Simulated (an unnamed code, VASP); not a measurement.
Sb: VASP beside the unnamed code

Contents of INCAR:

```
SYSTEM = Sb
PREC     = Accurate       ! precision mode
ENCUT    = 500            ! plane-wave cutoff, eV
EDIFF    = 1E-6           ! SCF threshold, eV
ISMEAR   = -1             ! smearing method
SIGMA    = 0.0816         ! smearing width, eV
LREAL    = .False.        ! projectors in reciprocal space
LASPH    = .True.         ! aspherical terms in the spheres
NELM     = 120            ! most SCF steps
ALGO     = Normal         ! electronic algorithm
ISIF     = 2              ! what is computed and relaxed
LWAVE    = .False.        ! write WAVECAR
LCHARG   = .False.        ! write CHGCAR
GGA      = PE             ! functional
NBANDS   = 12             ! bands
GGA_COMPAT= .False.
```

The input KPOINTS:

```
Automatic mesh
0
Gamma
  7 7 7
  0 0 0
```

The input POSCAR:

```
Sb
1.0
    2.1837102723     -1.2607657135      3.8578881478
    0.0000000000      2.5215314271      3.8578881478
   -2.1837102723     -1.2607657135      3.8578881478
Sb
2
Direct
    0.2320000000      0.2320000000      0.2320000000
    0.7680000000      0.7680000000      0.7680000000
```

Input for the unnamed code:

```yaml
crystal:
  lattice:
    - [2.1837102723, -1.2607657135, 3.8578881478]
    - [0.0, 2.5215314271, 3.8578881478]
    - [-2.1837102723, -1.2607657135, 3.8578881478]
  atoms:
    - { symbol: Sb, position: [0.232, 0.232, 0.232] }
    - { symbol: Sb, position: [0.768, 0.768, 0.768] }
kpoints:
  mp_grid: { grid: [7, 7, 7] }
scf:
  occupations: { method: fermi_dirac, width: 0.0816 }
hamiltonian:
  xc: pbe
  pseudopotentials: { kind: paw }
output:
  forces: true
  stress: true
  eigenvalues: true
  core_levels:
    shells: { Sb: ["2p", "3p"] }
    counted_from: fermi_level
    add_spin: always
```

Alike in both runs: task single point; functional PBE; k mesh 7 × 7 × 7; occupations fermi-dirac, width 0.0816 eV; no spin polarisation.

```csv
,VASP,unnamed code
version,VASP 6.6.1,unnamed code
potentials or method,"VASP PAW PBE potentials, release 64 (Sb)","PAW with the unnamed code's default frozen-core files, scalar-relativistic"
plane-wave cutoff (eV),500,420
valence electrons in the cell,10,30
```

VASP gave:

```
pressure (GPa)                                                : 0.3
traceless stress, the component that is largest in VASP (GPa) : -0.21
rms of the force components (eV/Å)                            : 0.046
```

Question: Which values does the unnamed code return?

Answer: Pressure (GPa): 0.2; traceless stress, the component that is largest in VASP (GPa): -0.18; rms of the force components (eV/Å): 0.025.

Atom by atom the forces differ by 0.022 eV/Å (rms over components). The functional is the same, so the differences come from potentials, cutoffs and numerics. VASP's potentials hold 10 valence electrons a cell and the unnamed code's 30, so a difference there can come from the potentials and not from the codes.

Spin-orbit coupling is off throughout.

Cost of the runs:

|  | VASP | unnamed code |
| --- | --- | --- |
| wall time | not given | 21 s |
| run on | 1 core | 1 thread |
| processor | Intel Xeon 8259CL | Intel Xeon 6975P-C (Granite Rapids) |
| launch command | `mpirun -np 1 vasp_std > vasp.out` | `dft run input.yaml --threads 1 --pin off --max-ram 2560MiB --backend cpu --events-out ev --progress --plain --runs-dir out` |

Each run was timed once on a shared host, so it is rough. A time includes anything else that the run computed. The unnamed code was a development build. These times show the scale of the cost.
